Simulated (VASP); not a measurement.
# Sn (C2/m) in VASP: single point with LDA

Aim: the single point of Sn with LDA.

Program: VASP 6.6.1. These are calculated values, not measurements. Logs are shortened: lines on timing, memory, paths and dates and some standing lists are left out, and cuts for length are marked.

### Step 1. The cell of the first run

It takes space group C2/m (No. 12, monoclinic). Conventional cell: a = 5.761 Å, b = 3.551 Å, c = 3.453 Å, α = 90.00°, β = 125.75°, γ = 90.00°. Within 4.4 Å of Sn (site symmetry 2/m) lie 12 Sn at 3.38 to 3.55 Å.

### Step 2. Single point, LDA (strain +0.0187 x Voigt [0, 0, 0, 0, 1, 0])

The input, INCAR:

```
PREC = Accurate
ENCUT = 520
EDIFF = 1E-6
ISMEAR = 0
SIGMA = 0.15
LREAL = False
LASPH = True
NELM = 80
ALGO = Fast
ISIF = 2
LWAVE = False
LCHARG = True
GGA = CA
LELF = True
LVHAR = True
NBANDS = 13
```

The input, KPOINTS:

```
Automatic mesh
0
Gamma
  20 20 20
```

The input, POSCAR:

```
Sn
1.0
   -1.7046755023      1.7755470000      2.3221988604
    1.7484024977     -1.7755470000      2.3544851396
    1.7046755023      1.7755470000     -2.3221988604
Sn
1
Direct
    0.0000000000      0.0000000000      0.0000000000
```

Potentials or basis: VASP PAW LDA potentials, release 64 (Sn_d).

Launch:

```bash
$ cat potpaw_LDA.64/Sn_d/POTCAR > POTCAR
$ mpirun -np 1 vasp_std > vasp.out
```

OUTCAR:

```text
PREC = Accurate
   ENCUT = 520
   EDIFF = 1E-6
   ISMEAR = 0
   LREAL = False
   LASPH = True
   NELM = 80
   ISIF = 2
   GGA = CA

 ion  position               nearest neighbor table
   1  0.000  0.000  0.000-

  LATTYP: Found a base centered monoclinic cell.
 ALAT       =     5.7614325008
 B/A-ratio  =     0.6163560884
 C/A-ratio  =     0.5993698502
 COS(beta)  =    -0.5841913042

  Lattice vectors:

 A1 = (  -1.7046755023,   1.7755470000,   2.3221988604)
 A2 = (  -1.7046755023,  -1.7755470000,   2.3221988604)
 A3 = (   3.4530780000,   0.0000000000,   0.0322862792)

Analysis of symmetry for initial positions (statically):
=====================================================================
 Subroutine PRICEL returns:
 Original cell was already a primitive cell.

 Routine SETGRP: Setting up the symmetry group for a
 base centered monoclinic supercell.

 Subroutine GETGRP returns: Found  4 space group operations
 (whereof  4 operations were pure point group operations)
 out of a pool of  4 trial point group operations.

The static configuration has the point symmetry C_2h.

Analysis of symmetry for dynamics (positions and initial velocities):
=====================================================================
 Subroutine PRICEL returns:
 Original cell was already a primitive cell.

 Routine SETGRP: Setting up the symmetry group for a
 base centered monoclinic supercell.

 Subroutine GETGRP returns: Found  4 space group operations
 (whereof  4 operations were pure point group operations)
 out of a pool of  4 trial point group operations.

The dynamic configuration has the point symmetry C_2h.

 Subroutine INISYM returns: Found  4 space group operations
 (whereof  4 operations are pure point group operations),
 and found     1 'primitive' translations

----------------------------------------------------------------------------------------

                                     Primitive cell

  volume of cell :      28.6707

  direct lattice vectors                    reciprocal lattice vectors
    -1.704675502  1.775547000  2.322198860    -0.001999455  0.281603359  0.213845415
     1.748402498 -1.775547000  2.354485140     0.287622567  0.000000000  0.211137449
     1.704675502  1.775547000 -2.322198860     0.289622021  0.281603359 -0.002707966

  length of vectors
     3.383946404  3.428276348  3.383946404     0.353601911  0.356799332  0.403966212

  position of ions in fractional coordinates (direct lattice)
     0.000000000  0.000000000  0.000000000

  ion indices of the primitive-cell ions
   primitive index   ion index
                 1           1

----------------------------------------------------------------------------------------

 KPOINTS: Automatic mesh

Automatic generation of k-mesh.
 Grid dimensions read from file:
 generate k-points for:   20   20   20

 Generating k-lattice:

  Cartesian coordinates                     Fractional coordinates (reciprocal lattice)
    -0.000099973  0.014080168  0.010692271     0.050000000 -0.000000000 -0.000000000
     0.014381128  0.000000000  0.010556872     0.000000000  0.050000000 -0.000000000
     0.014481101  0.014080168 -0.000135398    -0.000000000  0.000000000  0.050000000

  Length of vectors
     0.017680096  0.017839967  0.020198311

  Shift w.r.t. Gamma in fractional coordinates (k-lattice)
     0.000000000  0.000000000  0.000000000

 Subroutine IBZKPT returns following result:
 ===========================================

 Found   2112 irreducible k-points:

 Following reciprocal coordinates:
            Coordinates               Weight
  0.000000  0.000000  0.000000      1.000000
  0.050000  0.000000 -0.000000      4.000000
  0.100000  0.000000 -0.000000      4.000000
  0.150000 -0.000000  0.000000      4.000000
  0.200000  0.000000 -0.000000      4.000000
  0.250000  0.000000  0.000000      4.000000
[... 16 lines left out ...]
 -0.450000  0.050000  0.000000      4.000000
 -0.400000  0.050000 -0.000000      4.000000
 [... further k-points ...]
   k-points           NKPTS =   2112   k-points in BZ     NKDIM =   2112   number of bands    NBANDS=     13
   number of dos      NEDOS =    301   number of ions     NIONS =      1
   total plane-waves  NPLWV =  21952
   dimension x,y,z NGX =    28 NGY =   28 NGZ =   28
   dimension x,y,z NGXF=    56 NGYF=   56 NGZF=   56
   ions per type =               1
   NGX,Y,Z   is equivalent  to a cutoff of  13.76, 13.58, 13.76 a.u.
   NGXF,Y,Z  is equivalent  to a cutoff of  27.51, 27.16, 27.51 a.u.
 SYSTEM =  unknown system
   PREC   = accura    normal or accurate (medium, high low for compatibility)
   ISTART =      0    job   : 0-new  1-cont  2-samecut
   ICHARG =      2    charge: 1-file 2-atom 10-const
   ISPIN  =      1    spin polarized calculation?
   LNONCOLLINEAR =      F non collinear calculations
   LSORBIT =      F    spin-orbit coupling
   LASPH  =      T    aspherical Exc in radial PAW
   ENCUT  =  520.0 eV  38.22 Ry    6.18 a.u.   6.29  6.37  6.29*2*pi/ulx,y,z
   NELM   =     80;   NELMIN=  2; NELMDL= -5     # of ELM steps
   EDIFF  = 0.1E-05   stopping-criterion for ELM
   LREAL  =      F    real-space projection
   EDIFFG = 0.1E-04   stopping-criterion for IOM
   NSW    =      0    number of steps for IOM
   IBRION =     -1    ionic relax: 0-MD 1-quasi-New 2-CG
   NFREE  =      0    steps in history (QN), initial steepest desc. (CG)
   ISIF   =      2    stress and relaxation
   ISYM   =      2    0-nonsym 1-usesym 2-fastsym
   POTIM  = 0.5000    time-step for ionic-motion
   TEBEG  =    0.0;   TEEND  =   0.0 temperature during run
   PSTRESS=    0.0 pullay stress
   NELECT =      14.0000    total number of electrons
   NUPDOWN=      -1.0000    fix difference up-down
   EMIN   =  10.00;   EMAX   =-10.00  energy-range for DOS
   EFERMI =   0.00;   METHOD = LEGACY
   ISMEAR =     0;   SIGMA  =   0.15  broadening in eV -4-tet -1-fermi 0-gaus
   EFERMI_NEDOS =   21; number of points for ismear=-14 and -15
   IALGO  =     68    algorithm
   IMIX   =      4    mixing-type and parameters
     AMIX     =   0.40;   BMIX     =  1.00
     AMIX_MAG =   1.60;   BMIX_MAG =  1.00
  volume/ion in A,a.u.               =      28.67       193.48
  Fermi-wavevector in a.u.,A,eV,Ry     =   1.289154  2.436147 22.611751  1.661917
  Thomas-Fermi vector in A             =   2.421064
   LORBIT       =      0    0 simple, 1 ext, 2 COOP (PROOUT), +10 PAW based schemes
   GGA     = CA    functional components
   LHFCALC =     F    Hartree Fock is set to
   AEXX    =    0.0000 exact exchange contribution
   IVDW    =     0    specifies the selected vdW correction
   LEPSILON=     F    determine dielectric tensor
   LRPA    =     F    only Hartree local field effects (RPA)
 non-spin polarized calculation
 RMM-DIIS sequential band-by-band and
 Gauss-broadening in eV      SIGMA  =   0.15
  energy-cutoff  :      520.00
  volume of cell :       28.67
 maximum number of plane-waves:       790
 NGX is ok and might be reduce to    28

 number of electron      13.9999998 magnetization

 Free energy of the ion-electron system (eV)
  ---------------------------------------------------
  ext. energy  EPLUGINS =         0.00000000
  ---------------------------------------------------
  free energy    TOTEN  =        -4.39863235 eV

  energy without entropy =       -4.39259743  energy(sigma->0) =       -4.39561489

 E-fermi :   7.2603     XC(G=0): -10.3523

 val. band max:        7.2602240539   @ k =   0.4500   0.2500   0.1000
 cond. band min:       7.2659568459   @ k =  -0.3500   0.1000   0.0500
 fundamental gap:      0.0057327920
 Fermi energy:         7.2603444027

 k-point     1 :       0.0000    0.0000    0.0000
  band No.  band energies     occupation
      1     -14.2178      2.00000
      2     -14.2045      2.00000
      3     -14.1806      2.00000
      4     -14.1515      2.00000
      5     -14.1168      2.00000
      6      -3.5445      2.00000
      7      14.1530      0.00000
      8      14.2266      0.00000
      9      14.7463      0.00000
     10      17.9848      0.00000
     11      18.4361      0.00000
     12      18.8142      0.00000
     13      19.1711      0.00000

 k-point     2 :       0.0500    0.0000   -0.0000
  band No.  band energies     occupation
      1     -14.2165      2.00000
      2     -14.2027      2.00000
      3     -14.1802      2.00000
      4     -14.1511      2.00000
      5     -14.1171      2.00000
      6      -3.4964      2.00000
      7      13.6336      0.00000
      8      14.1550      0.00000
      9      14.6307      0.00000
     10      17.5877      0.00000
     11      18.7575      0.00000
     12      19.1428      0.00000
     13      19.6606      0.00000

 k-point     3 :       0.1000    0.0000   -0.0000
  band No.  band energies     occupation
      1     -14.2131      2.00000
      2     -14.1982      2.00000
      3     -14.1789      2.00000
      4     -14.1493      2.00000
      5     -14.1177      2.00000
      6      -3.3521      2.00000
      7      12.3831      0.00000
      8      14.0218      0.00000
      9      14.3828      0.00000
     10      17.2841      0.00000
     11      19.0633      0.00000
     12      19.4952      0.00000
     13      20.7814      0.00000
[... 305 lines left out ...]
 k-point    23 :      -0.4500    0.0500    0.0000
  band No.  band energies     occupation
      1     -14.2056      2.00000
      2     -14.1965      2.00000
      3     -14.1786      2.00000
      4     -14.0865      2.00000
      5     -14.0643      2.00000
      6      -0.1269      2.00000
      7       3.6066      2.00000
      8      12.1704      0.00000
      9      12.8840      0.00000
     10      16.5904      0.00000
     11      17.3864      0.00000
     12      18.3421      0.00000
     13      19.2527      0.00000

 k-point    24 :      -0.4000    0.0500   -0.0000
  band No.  band energies     occupation
      1     -14.2050      2.00000
      2     -14.1948      2.00000
      3     -14.1770      2.00000
      4     -14.0934      2.00000
      5     -14.0734      2.00000
      6      -0.7713      2.00000
      7       4.6121      2.00000
      8      12.3935      0.00000
      9      12.8927      0.00000
     10      16.5911      0.00000
     11      17.4174      0.00000
     12      18.5346      0.00000
     13      19.6846      0.00000

 [... further k-points ...]

------------------------ aborting loop because EDIFF is reached ----------------------------------------

  FORCE on cell =-STRESS in cart. coord.  units (eV):
  Direction    XX          YY          ZZ          XY          YZ          ZX
  --------------------------------------------------------------------------------------
  -------------------------------------------------------------------------------------
  Total       -0.7827465     -0.9019228     -0.8497761      0.0000000      0.0000000     -0.0379181
  in kB      -43.7414423    -50.4012498    -47.4871927      0.0000000      0.0000000     -2.1189413
  external PRESSURE =     -47.2099616 kB  Pullay stress =       0.0000000 kB

 VOLUME and BASIS-vectors are now :
 -----------------------------------------------------------------------------
  energy-cutoff  :      520.00
  volume of cell :       28.67
      direct lattice vectors                 reciprocal lattice vectors
    -1.704675502  1.775547000  2.322198860    -0.001999455  0.281603359  0.213845415
     1.748402498 -1.775547000  2.354485140     0.287622567  0.000000000  0.211137449
     1.704675502  1.775547000 -2.322198860     0.289622021  0.281603359 -0.002707966

 POSITION                                       TOTAL-FORCE (eV/Angst)
 -----------------------------------------------------------------------------------
      0.00000      0.00000      0.00000         0.000000     -0.000000      0.000000
 -----------------------------------------------------------------------------------
    total drift:                                0.000000      0.000000      0.000000

  FREE ENERGIE OF THE ION-ELECTRON SYSTEM (eV)
  ---------------------------------------------------
  free  energy   TOTEN  =        -4.3986323521 eV

  energy  without entropy=       -4.3925974344  energy(sigma->0) =       -4.39561489
```

It took 22 min on 1 thread of AMD EPYC 7R43 (Zen 3), shared host; peak memory 0.69 GiB.

Results:

| Property | Result |
| --- | --- |
| Free energy | -4.3986 eV |
| Pressure | -4.7 GPa |
| Band gap on the k mesh | zero (bands 7 and 8 overlap by 8.86 eV) |

Caveat: the cell differs from its parent crystal (strain +0.0187 x Voigt [0, 0, 0, 0, 1, 0]); the cell stands under tension; spin-orbit coupling is left out, which moves the levels of the heavy elements.
